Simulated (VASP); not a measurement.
Input of a VASP 6.6.1 run:

INCAR

```
SYSTEM = H9C20Cl
PREC     = Accurate       ! precision mode
ENCUT    = 520            ! plane-wave cutoff, eV
EDIFF    = 1E-7           ! SCF threshold, eV
ISMEAR   = -1             ! smearing method
SIGMA    = 0.05           ! smearing width, eV
LREAL    = Auto         
LASPH    = .True.         ! aspherical terms in the spheres
NELM     = 80             ! most SCF steps
ALGO     = Normal         ! electronic algorithm
ISIF     = 2              ! what is computed and relaxed
LWAVE    = .False.        ! write WAVECAR
LCHARG   = .False.        ! write CHGCAR
GGA      = PE             ! functional
IVDW     = 12             ! dispersion correction
NBANDS   = 69             ! bands
```

File KPOINTS:

```
Automatic mesh
0
Gamma
  2 2 1
  0 0 0
```

POSCAR

```
H9C20Cl
1.0
    5.0487420000      0.0000000000      0.0000000000
    0.0000000000      5.0487420000      0.0000000000
    0.0000000000      0.0000000000     17.1647000000
H C Cl
9 20 1
Direct
    0.4277897346      0.0000000000      0.0582591015
    0.0722160095      0.0000000000      0.0582591015
    0.9277954786      0.0000000000      0.0582591015
    0.5722217535      0.0000000000      0.0582591015
    0.4277897346      0.5000057440      0.0582591015
    0.0722160095      0.5000057440      0.0582591015
    0.9277954786      0.5000057440      0.0582591015
    0.5722217535      0.5000057440      0.0582591015
    0.3935237729      0.9876123597      0.4178517539
    0.2500028720      0.0000000000      0.0952361533
    0.7500086160      0.0000000000      0.0952361533
    0.2500028720      0.5000057440      0.0952361533
    0.7500086160      0.5000057440      0.0952361533
    0.2500028720      0.2500028720      0.1472324014
    0.7500086160      0.2500028720      0.1472324014
    0.2500028720      0.7500086160      0.1472324014
    0.7500086160      0.7500086160      0.1472324014
    0.0003367175      0.2455859301      0.1910607235
    0.4996492195      0.2458236131      0.1911422862
   -0.0007922766      0.7383819573      0.2033941753
    0.5006791791      0.7385404126      0.2031611388
   -0.0000990346     -0.0068729993      0.2579654757
    0.4999067094     -0.0065164748      0.2576916579
   -0.0002971037      0.4772475995      0.2575867915
    0.5000849717      0.4765345506      0.2570915891
    0.2502207481      0.1191187825      0.2906896130
    0.7496917054      0.1166825320      0.2904798802
    0.2502801688      0.3967324930      0.2870484191
    0.7495332501      0.4031103194      0.2904332729
    0.3621298137      0.7363616521      0.4309192704
```

Potentials or basis: VASP PAW PBE potentials, release 64 (H, C, Cl).

Run with:

```bash
$ cat potpaw_PBE.64/H/POTCAR potpaw_PBE.64/C/POTCAR potpaw_PBE.64/Cl/POTCAR > POTCAR
$ mpirun -np 1 vasp_std > vasp.out
```

(1) Estimate the dispersion energy per atom.

(2) What does it give for the largest force?

Answers

(1) -0.111 eV.

(2) 8.947 eV/Å.

Caveat: the k points lie up to 0.62 Å⁻¹ apart.

Run time: the PBE+D3(BJ) single point behind this (30 atoms in its input) needed 3.7 min of wall time on one MPI rank of Intel Xeon Platinum 8488C (Sapphire Rapids). The host was shared with other jobs.
